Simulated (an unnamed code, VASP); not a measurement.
# Two plane-wave programs on Zr2O

```
Zr O
1.0
     0.00000    3.86989    3.86989
     3.86989    0.00000    3.86989
     3.86989    3.86989    0.00000
Zr O
4 2
Cartesian
  0.9675 0.9675 0.9675
  0.9675 2.9024 2.9024
  2.9024 2.9024 0.9675
  2.9024 0.9675 2.9024
  3.8699 3.8699 3.8699
  5.8048 5.8048 5.8048
```

Alike in both runs: task relaxation of cell and atoms; functional PBE; k mesh 8 × 8 × 8; occupations gaussian, width 0.1 eV; no spin polarisation.

|  | VASP | unnamed code |
| --- | --- | --- |
| version | VASP 6.6.1 | unnamed code |
| potentials or method | VASP PAW PBE potentials, release 64 (Zr_sv, O) | scalar-relativistic, plane waves, PAW |
| plane-wave cutoff (eV) | 600 | 420 |
| valence electrons in the cell | 60 | 60 |

|  | VASP | unnamed code | unnamed code less VASP |
| --- | --- | --- | --- |
| gap on the k mesh at the Fermi level, each at its own relaxed structure (eV) | none | none | - |
| relaxed volume (Å³/atom) | 19.54 | 19.50 | -0.043 |
| relaxed length of the cell vector where the two differ most in proportion (Å) | 5.494 | 5.490 | -0.0041 |

A gap of «none» marks a metal or a gap that the smearing closes.

Run times:

|  | VASP | unnamed code |
| --- | --- | --- |
| wall time | not given | 28 s |
| run on | 1 core | 1 thread |
| processor | AMD EPYC 7R13 (Zen 3) | Arm Neoverse V1 |
| launch command | `mpirun -np 1 vasp_std > vasp.out` | `dft run input.yaml --threads 1 --pin off --max-ram 2560MiB --backend cpu --events-out ev --progress --plain --runs-dir out` |

Each time is that of a single run on a host shared with other jobs, which can slow it. The unnamed code's time covers its whole relaxation, of 4 steps. The unnamed code was a development build. These times show the scale of the cost.
